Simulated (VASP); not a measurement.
# Th2Si (Fm-3m) in VASP: notebook

Runs on Th2Si. Level: PBEsol. Tasks: single point.

Everything below comes from runs of VASP 6.6.1. Logs are shortened: lines on timing, memory, paths and dates and some standing lists are left out, and cuts for length are marked.

## (1) The cell of the first run

It takes space group Fm-3m (No. 225, cubic). Conventional cell: a = 7.283 Å, b = 7.283 Å, c = 7.283 Å, α = 90.00°, β = 90.00°, γ = 90.00°. Within 4.1 Å of Th (site symmetry -43m) lie 4 Si at 3.15 Å and 6 Th at 3.64 Å. Within 4.1 Å of Si (site symmetry m-3m) lie 8 Th at 3.15 Å.

## (2) Single point, PBEsol

INCAR reads:

```
PREC = Accurate
ENCUT = 520
EDIFF = 1E-6
ISMEAR = 0
SIGMA = 0.05
LREAL = F
LASPH = T
NELM = 80
ALGO = Normal
ISIF = 2
LWAVE = F
LCHARG = T
GGA = PS
LELF = T
LVHAR = T
NBANDS = 21
```

KPOINTS reads:

```
Automatic mesh
0
Gamma
  4 4 4
```

POSCAR reads:

```
Th2Si
1.0
    0.0000000000      3.6416560512      3.6416560512
    3.6416560512      0.0000000000      3.6416560512
    3.6416560512      3.6416560512      0.0000000000
Th Si
2 1
Direct
    0.2500000000      0.2500000000      0.2500000000
    0.7500000000      0.7500000000      0.7500000000
    0.0000000000      0.0000000000      0.0000000000
```

Potentials or basis: VASP PAW PBE potentials, release 64 (Th, Si).

Started as:

```bash
$ cat potpaw_PBE.64/Th/POTCAR potpaw_PBE.64/Si/POTCAR > POTCAR
$ mpirun -np 1 vasp_std > vasp.out
```

OUTCAR:

```text
PREC = Accurate
   ENCUT = 520
   EDIFF = 1E-6
   ISMEAR = 0
   LREAL = F
   LASPH = T
   NELM = 80
   ISIF = 2
   GGA = PS

 ion  position               nearest neighbor table
   1  0.250  0.250  0.250-   3 3.15   3 3.15   3 3.15   3 3.15   2 3.64   2 3.64   2 3.64   2 3.64
                             2 3.64   2 3.64
   2  0.750  0.750  0.750-   3 3.15   3 3.15   3 3.15   3 3.15   1 3.64   1 3.64   1 3.64   1 3.64
                             1 3.64   1 3.64
   3  0.000  0.000  0.000-   2 3.15   2 3.15   2 3.15   1 3.15   2 3.15   1 3.15   1 3.15   1 3.15

  LATTYP: Found a face centered cubic cell.
 ALAT       =     7.2833121024

  Lattice vectors:

 A1 = (   0.0000000000,   3.6416560512,   3.6416560512)
 A2 = (   3.6416560512,   0.0000000000,   3.6416560512)
 A3 = (   3.6416560512,   3.6416560512,   0.0000000000)

Analysis of symmetry for initial positions (statically):
=====================================================================
 Subroutine PRICEL returns:
 Original cell was already a primitive cell.

 Routine SETGRP: Setting up the symmetry group for a
 face centered cubic supercell.

 Subroutine GETGRP returns: Found 48 space group operations
 (whereof 48 operations were pure point group operations)
 out of a pool of 48 trial point group operations.

The static configuration has the point symmetry O_h .

Analysis of symmetry for dynamics (positions and initial velocities):
=====================================================================
 Subroutine PRICEL returns:
 Original cell was already a primitive cell.

 Routine SETGRP: Setting up the symmetry group for a
 face centered cubic supercell.

 Subroutine GETGRP returns: Found 48 space group operations
 (whereof 48 operations were pure point group operations)
 out of a pool of 48 trial point group operations.

The dynamic configuration has the point symmetry O_h .

 Subroutine INISYM returns: Found 48 space group operations
 (whereof 48 operations are pure point group operations),
 and found     1 'primitive' translations

----------------------------------------------------------------------------------------

                                     Primitive cell

  volume of cell :      96.5888

  direct lattice vectors                    reciprocal lattice vectors
     0.000000000  3.641656051  3.641656051    -0.137300171  0.137300171  0.137300171
     3.641656051  0.000000000  3.641656051     0.137300171 -0.137300171  0.137300171
     3.641656051  3.641656051  0.000000000     0.137300171  0.137300171 -0.137300171

  length of vectors
     5.150079377  5.150079377  5.150079377     0.237810873  0.237810873  0.237810873

  position of ions in fractional coordinates (direct lattice)
     0.250000000  0.250000000  0.250000000
     0.750000000  0.750000000  0.750000000
     0.000000000  0.000000000  0.000000000

  ion indices of the primitive-cell ions
   primitive index   ion index
                 1           1
                 2           2
                 3           3

----------------------------------------------------------------------------------------

 KPOINTS: Automatic mesh

Automatic generation of k-mesh.
 Grid dimensions read from file:
 generate k-points for:    4    4    4

 Generating k-lattice:

  Cartesian coordinates                     Fractional coordinates (reciprocal lattice)
    -0.034325043  0.034325043  0.034325043     0.250000000  0.000000000  0.000000000
     0.034325043 -0.034325043  0.034325043     0.000000000  0.250000000  0.000000000
     0.034325043  0.034325043 -0.034325043     0.000000000  0.000000000  0.250000000

  Length of vectors
     0.059452718  0.059452718  0.059452718

  Shift w.r.t. Gamma in fractional coordinates (k-lattice)
     0.000000000  0.000000000  0.000000000

 Subroutine IBZKPT returns following result:
 ===========================================

 Found      8 irreducible k-points:

 Following reciprocal coordinates:
            Coordinates               Weight
  0.000000  0.000000  0.000000      1.000000
  0.250000  0.000000  0.000000      8.000000
  0.500000  0.000000  0.000000      4.000000
  0.250000  0.250000  0.000000      6.000000
  0.500000  0.250000  0.000000     24.000000
 -0.250000  0.250000  0.000000     12.000000
  0.500000  0.500000  0.000000      3.000000
 -0.250000  0.500000  0.250000      6.000000
   k-points           NKPTS =      8   k-points in BZ     NKDIM =      8   number of bands    NBANDS=     21
   number of dos      NEDOS =    301   number of ions     NIONS =      3
   total plane-waves  NPLWV =  64000
   dimension x,y,z NGX =    40 NGY =   40 NGZ =   40
   dimension x,y,z NGXF=    80 NGYF=   80 NGZF=   80
   ions per type =               2   1
   NGX,Y,Z   is equivalent  to a cutoff of  12.91, 12.91, 12.91 a.u.
   NGXF,Y,Z  is equivalent  to a cutoff of  25.82, 25.82, 25.82 a.u.
 SYSTEM =  unknown system
   PREC   = accura    normal or accurate (medium, high low for compatibility)
   ISTART =      0    job   : 0-new  1-cont  2-samecut
   ICHARG =      2    charge: 1-file 2-atom 10-const
   ISPIN  =      1    spin polarized calculation?
   LNONCOLLINEAR =      F non collinear calculations
   LSORBIT =      F    spin-orbit coupling
   LASPH  =      T    aspherical Exc in radial PAW
   ENCUT  =  520.0 eV  38.22 Ry    6.18 a.u.   9.58  9.58  9.58*2*pi/ulx,y,z
   NELM   =     80;   NELMIN=  2; NELMDL= -5     # of ELM steps
   EDIFF  = 0.1E-05   stopping-criterion for ELM
   LREAL  =      F    real-space projection
   EDIFFG = 0.1E-04   stopping-criterion for IOM
   NSW    =      0    number of steps for IOM
   IBRION =     -1    ionic relax: 0-MD 1-quasi-New 2-CG
   NFREE  =      0    steps in history (QN), initial steepest desc. (CG)
   ISIF   =      2    stress and relaxation
   ISYM   =      2    0-nonsym 1-usesym 2-fastsym
   POTIM  = 0.5000    time-step for ionic-motion
   TEBEG  =    0.0;   TEEND  =   0.0 temperature during run
   PSTRESS=    0.0 pullay stress
   NELECT =      28.0000    total number of electrons
   NUPDOWN=      -1.0000    fix difference up-down
   EMIN   =  10.00;   EMAX   =-10.00  energy-range for DOS
   EFERMI =   0.00;   METHOD = LEGACY
   ISMEAR =     0;   SIGMA  =   0.05  broadening in eV -4-tet -1-fermi 0-gaus
   EFERMI_NEDOS =   21; number of points for ismear=-14 and -15
   IALGO  =     38    algorithm
   IMIX   =      4    mixing-type and parameters
     AMIX     =   0.40;   BMIX     =  1.00
     AMIX_MAG =   1.60;   BMIX_MAG =  1.00
  volume/ion in A,a.u.               =      32.20       217.27
  Fermi-wavevector in a.u.,A,eV,Ry     =   1.083474  2.047469 15.972102  1.173916
  Thomas-Fermi vector in A             =   2.219541
   LORBIT       =      0    0 simple, 1 ext, 2 COOP (PROOUT), +10 PAW based schemes
   GGA     = PS    functional components
   LHFCALC =     F    Hartree Fock is set to
   AEXX    =    0.0000 exact exchange contribution
   IVDW    =     0    specifies the selected vdW correction
   LEPSILON=     F    determine dielectric tensor
   LRPA    =     F    only Hartree local field effects (RPA)
 non-spin polarized calculation
 Gauss-broadening in eV      SIGMA  =   0.05
  energy-cutoff  :      520.00
  volume of cell :       96.59
 maximum number of plane-waves:      2637
 NGX is ok and might be reduce to    40
   NGX = 19   NGY = 19   NGZ = 19

 number of electron      28.0000002 magnetization

 Free energy of the ion-electron system (eV)
  ---------------------------------------------------
  ext. energy  EPLUGINS =         0.00000000
  ---------------------------------------------------
  free energy    TOTEN  =       -22.22393158 eV

  energy without entropy =      -22.20600350  energy(sigma->0) =      -22.21496754

 E-fermi :   6.1313     XC(G=0): -10.0448

 val. band max:        6.1236123364   @ k =   0.5000   0.0000   0.0000
 cond. band min:       6.1396996956   @ k =   0.5000   0.2500   0.0000
 fundamental gap:      0.0160873592
 Fermi energy:         6.1312898558

 k-point     1 :       0.0000    0.0000    0.0000
  band No.  band energies     occupation
      1     -33.9504      2.00000
      2     -33.7743      2.00000
      3     -12.1055      2.00000
      4     -12.1055      2.00000
      5     -12.1055      2.00000
      6     -11.3153      2.00000
[... 13 lines left out ...]
     20       7.8310      0.00000
     21       7.8311      0.00000

 k-point     2 :       0.2500    0.0000    0.0000
  band No.  band energies     occupation
      1     -33.9243      2.00000
      2     -33.7998      2.00000
      3     -12.0388      2.00000
      4     -12.0078      2.00000
      5     -12.0078      2.00000
      6     -11.5018      2.00000
[... 13 lines left out ...]
     20       7.7095      0.00000
     21       7.7095      0.00000

 k-point     3 :       0.5000    0.0000    0.0000
  band No.  band energies     occupation
      1     -33.8617      2.00000
      2     -33.8617      2.00000
      3     -11.8604      2.00000
      4     -11.7930      2.00000
      5     -11.7592      2.00000
      6     -11.7592      2.00000
[... 13 lines left out ...]
     20       6.9669      0.00000
     21       7.8464      0.00000

 k-point     4 :       0.2500    0.2500    0.0000
  band No.  band energies     occupation
      1     -33.9204      2.00000
      2     -33.8031      2.00000
      3     -12.1884      2.00000
      4     -12.1884      2.00000
      5     -11.9336      2.00000
      6     -11.6259      2.00000
[... 13 lines left out ...]
     20       7.6304      0.00000
     21       7.8166      0.00000

 k-point     5 :       0.5000    0.2500    0.0000
  band No.  band energies     occupation
      1     -33.8820      2.00000
      2     -33.8406      2.00000
      3     -12.2707      2.00000
      4     -12.1420      2.00000
      5     -12.1193      2.00000
      6     -11.3873      2.00000
[... 13 lines left out ...]
     20       7.5665      0.00000
     21       7.6734      0.00000

 k-point     6 :      -0.2500    0.2500    0.0000
  band No.  band energies     occupation
      1     -33.8909      2.00000
      2     -33.8322      2.00000
      3     -12.2833      2.00000
      4     -11.8802      2.00000
      5     -11.8192      2.00000
      6     -11.7174      2.00000
[... 13 lines left out ...]
     20       7.5893      0.00000
     21       7.7600      0.00000

 k-point     7 :       0.5000    0.5000    0.0000
  band No.  band energies     occupation
      1     -33.8902      2.00000
      2     -33.8316      2.00000
      3     -12.4700      2.00000
      4     -12.2686      2.00000
      5     -12.2686      2.00000
      6     -11.1981      2.00000
[... 13 lines left out ...]
     20       7.7357      0.00000
     21       7.7544      0.00000

 k-point     8 :      -0.2500    0.5000    0.2500
  band No.  band energies     occupation
      1     -33.8611      2.00000
      2     -33.8611      2.00000
      3     -12.3990      2.00000
      4     -12.3433      2.00000
      5     -11.7658      2.00000
      6     -11.7658      2.00000
[... 13 lines left out ...]
     20       7.7151      0.00000
     21       7.7595      0.00000

------------------------ aborting loop because EDIFF is reached ----------------------------------------

  FORCE on cell =-STRESS in cart. coord.  units (eV):
  Direction    XX          YY          ZZ          XY          YZ          ZX
  --------------------------------------------------------------------------------------
  -------------------------------------------------------------------------------------
  Total       -5.0583013     -5.0583013     -5.0583013     -0.0000000      0.0000000      0.0000000
  in kB      -83.9051284    -83.9051284    -83.9051284     -0.0000000      0.0000000      0.0000000
  external PRESSURE =     -83.9051284 kB  Pullay stress =       0.0000000 kB

 VOLUME and BASIS-vectors are now :
 -----------------------------------------------------------------------------
  energy-cutoff  :      520.00
  volume of cell :       96.59
      direct lattice vectors                 reciprocal lattice vectors
     0.000000000  3.641656051  3.641656051    -0.137300171  0.137300171  0.137300171
     3.641656051  0.000000000  3.641656051     0.137300171 -0.137300171  0.137300171
     3.641656051  3.641656051  0.000000000     0.137300171  0.137300171 -0.137300171

 POSITION                                       TOTAL-FORCE (eV/Angst)
 -----------------------------------------------------------------------------------
      1.82083      1.82083      1.82083         0.000000      0.000000      0.000000
      5.46248      5.46248      5.46248        -0.000000     -0.000000     -0.000000
      0.00000      0.00000      0.00000         0.000000     -0.000000      0.000000
 -----------------------------------------------------------------------------------
    total drift:                                0.000000     -0.000000      0.000000

  FREE ENERGIE OF THE ION-ELECTRON SYSTEM (eV)
  ---------------------------------------------------
  free  energy   TOTEN  =       -22.2239315847 eV

  energy  without entropy=      -22.2060035021  energy(sigma->0) =      -22.21496754
```

Run time: 38 s. Hardware: 1 thread of AMD EPYC 7R13 (Zen 3), shared host; peak memory 0.21 GiB.

What came out:

- Free energy: -22.2239 eV
- Pressure: -8.4 GPa
- Band gap on the k mesh: zero (bands 14 and 15 overlap by 0.90 eV)

Levels at points of the mesh, in eV from the Fermi level:
| k point | band 12 | band 13 | band 14 | band 15 | band 16 | band 17 |
| --- | --- | --- | --- | --- | --- | --- |
| (0.00, 0.00, 0.00) | -3.18 | -1.58 | -1.58 | -0.85 | 1.69 | 1.69 |
| (0.50, 0.00, 0.00) | -2.15 | -0.05 | -0.05 | -0.01 | 0.29 | 0.80 |
| (0.50, 0.50, 0.00) | -1.17 | -1.08 | -0.98 | -0.68 | 0.80 | 1.43 |

Caveat: the k points lie up to 0.37 Å⁻¹ apart, too coarse for converged energies and pressures of a metal; the PAW data sets were made with another functional, which shifts forces and pressure a little; spin-orbit coupling is left out, which moves the levels of the heavy elements.

## (3) Single point, PBEsol

This run uses another cell than the first one, of 27.86 Å³/atom.

INCAR reads:

```
SYSTEM = Th2Si
ALGO = Fast
EDIFF = 1E-6
ENCUT = 520
GGA = PS
ISIF = 2
ISMEAR = 0
LASPH = .True.
LCHARG = .False.
LREAL = .False.
LWAVE = .False.
NBANDS = 21
NELM = 60
PREC = Accurate
SIGMA = 0.05
```

KPOINTS reads:

```
k-points
0
Gamma
  8 8 8
  0 0 0
```

POSCAR reads:

```
Th2Si
1.0
    0.0000000000      3.4700167887      3.4700167887
    3.4700167887      0.0000000000      3.4700167887
    3.4700167887      3.4700167887      0.0000000000
Th Si
2 1
Direct
    0.2500000000      0.2500000000      0.2500000000
    0.7500000000      0.7500000000      0.7500000000
    0.0000000000      0.0000000000      0.0000000000
```

Potentials or basis: VASP PAW PBE potentials, release 64 (Th, Si).

Started as:

```bash
$ cat potpaw_PBE.64/Th/POTCAR potpaw_PBE.64/Si/POTCAR > POTCAR
$ mpirun -np 1 vasp_std > vasp.out
```

Wall time 2.3 min (1 thread of AMD EPYC 7R13 (Zen 3), shared host); peak memory 0.21 GiB.

It converged, with:

* Free energy: -22.6487 eV
* Pressure: 0.7 GPa
* Band gap on the k mesh: zero (bands 14 and 15 overlap by 1.22 eV)

Levels at points of the mesh, in eV from the Fermi level:
```
           k point  band 12  band 13  band 14  band 15  band 16  band 17
(0.00, 0.00, 0.00)    -3.73    -1.95    -1.95    -0.88     1.91     1.93
(0.50, 0.00, 0.00)    -2.42    -0.23    -0.23    -0.19     0.47     0.92
(0.50, 0.50, 0.00)    -1.22    -1.21    -1.00    -0.86     0.68     1.59
```

Caveat: the PAW data sets were made with another functional, which shifts forces and pressure a little; spin-orbit coupling is left out, which moves the levels of the heavy elements.

## (4) Single point, PBEsol

This run uses another cell than the first one, of 27.97 Å³/atom.

INCAR reads:

```
  PREC = Accurate
  ENCUT = 520
  EDIFF = 1E-7
  ISMEAR = 0
  SIGMA = 0.05
  LREAL = F
  LASPH = T
  NELM = 100
  ALGO = Normal
  ISIF = 2
  LWAVE = F
  LCHARG = F
  GGA = PS
  NBANDS = 21
```

KPOINTS reads:

```
regular mesh
0
Gamma
  8 8 8
```

POSCAR reads:

```
Th2Si
1.0
    0.0000000000      3.4746373225      3.4746373225
    3.4746373225      0.0000000000      3.4746373225
    3.4746373225      3.4746373225      0.0000000000
Th Si
2 1
Direct
    0.2500000000      0.2500000000      0.2500000000
    0.7500000000      0.7500000000      0.7500000000
    0.0000000000      0.0000000000      0.0000000000
```

Potentials or basis: VASP PAW PBE potentials, release 64 (Th, Si).

Started as:

```bash
$ cat potpaw_PBE.64/Th/POTCAR potpaw_PBE.64/Si/POTCAR > POTCAR
$ mpirun -np 1 vasp_std > vasp.out
```

OUTCAR:

```text
PREC = Accurate
   ENCUT = 520
   EDIFF = 1E-7
   ISMEAR = 0
   LREAL = F
   LASPH = T
   NELM = 100
   ISIF = 2
   GGA = PS

 ion  position               nearest neighbor table
   1  0.250  0.250  0.250-   3 3.01   3 3.01   3 3.01   3 3.01   2 3.47   2 3.47   2 3.47   2 3.47
                             2 3.47   2 3.47
   2  0.750  0.750  0.750-   3 3.01   3 3.01   3 3.01   3 3.01   1 3.47   1 3.47   1 3.47   1 3.47
                             1 3.47   1 3.47
   3  0.000  0.000  0.000-   1 3.01   2 3.01   2 3.01   2 3.01   2 3.01   1 3.01   1 3.01   1 3.01

[... 773 lines left out ...]
  FORCE on cell =-STRESS in cart. coord.  units (eV):
  Direction    XX          YY          ZZ          XY          YZ          ZX
  --------------------------------------------------------------------------------------
  -------------------------------------------------------------------------------------
  Total        0.2282225      0.2282225      0.2282225      0.0000000     -0.0000000      0.0000000
  in kB        4.3582351      4.3582351      4.3582351      0.0000000     -0.0000000      0.0000000
  external PRESSURE =       4.3582351 kB  Pullay stress =       0.0000000 kB

 VOLUME and BASIS-vectors are now :
 -----------------------------------------------------------------------------
  energy-cutoff  :      520.00
  volume of cell :       83.90
      direct lattice vectors                 reciprocal lattice vectors
     0.000000000  3.474637323  3.474637323    -0.143899911  0.143899911  0.143899911
     3.474637323  0.000000000  3.474637323     0.143899911 -0.143899911  0.143899911
     3.474637323  3.474637323  0.000000000     0.143899911  0.143899911 -0.143899911

 POSITION                                       TOTAL-FORCE (eV/Angst)
 -----------------------------------------------------------------------------------
      1.73732      1.73732      1.73732         0.000000      0.000000     -0.000000
      5.21196      5.21196      5.21196        -0.000000     -0.000000      0.000000
      0.00000      0.00000      0.00000        -0.000000     -0.000000     -0.000000
 -----------------------------------------------------------------------------------
    total drift:                                0.000000     -0.000000      0.000000

  FREE ENERGIE OF THE ION-ELECTRON SYSTEM (eV)
  ---------------------------------------------------
  free  energy   TOTEN  =       -22.6500157967 eV

  energy  without entropy=      -22.6459110524  energy(sigma->0) =      -22.64796342
```

Wall time 1.9 min (1 thread of AMD EPYC 7R13 (Zen 3), shared host); peak memory 0.22 GiB.

Results:

- Free energy: -22.6500 eV
- Pressure: 0.4 GPa
- Band gap on the k mesh: zero (bands 14 and 15 overlap by 1.22 eV)

Levels at points of the mesh, in eV from the Fermi level:
```csv
k point,band 11,band 12,band 13,band 14,band 15,band 16,band 17,band 18
"(0.00, 0.00, 0.00)",-3.71,-3.71,-1.94,-1.94,-0.88,1.91,1.91,1.91
"(0.50, 0.00, 0.00)",-2.41,-2.41,-0.22,-0.22,-0.19,0.46,0.91,0.91
"(0.50, 0.50, 0.00)",-1.22,-1.22,-1.20,-1.00,-0.86,0.68,1.58,1.58
```

Caveat: the PAW data sets were made with another functional, which shifts forces and pressure a little; spin-orbit coupling is left out, which moves the levels of the heavy elements.

## (5) Summary

```csv
cell,k mesh,gap on the mesh (eV),pressure (GPa)
"a = 5.150 Å, angles 60.0°, 3 atoms",4 × 4 × 4,none,-8.4
"a = 4.907 Å, angles 60.0°, 3 atoms",8 × 8 × 8,none,0.7
"a = 4.914 Å, angles 60.0°, 3 atoms",8 × 8 × 8,none,0.4
```

Alike in all rows: task single point; level PBEsol; potentials or basis VASP PAW PBE potentials, release 64 (Th, Si); no spin polarisation; cutoff (eV) 520; smearing gaussian 0.05 eV.

Caveats: some runs use coarse meshes; the PAW data sets were made with another functional, which shifts forces and pressure a little; spin-orbit coupling is left out, which moves the levels of the heavy elements.

Absolute energies hang on the potentials; compare differences alone.
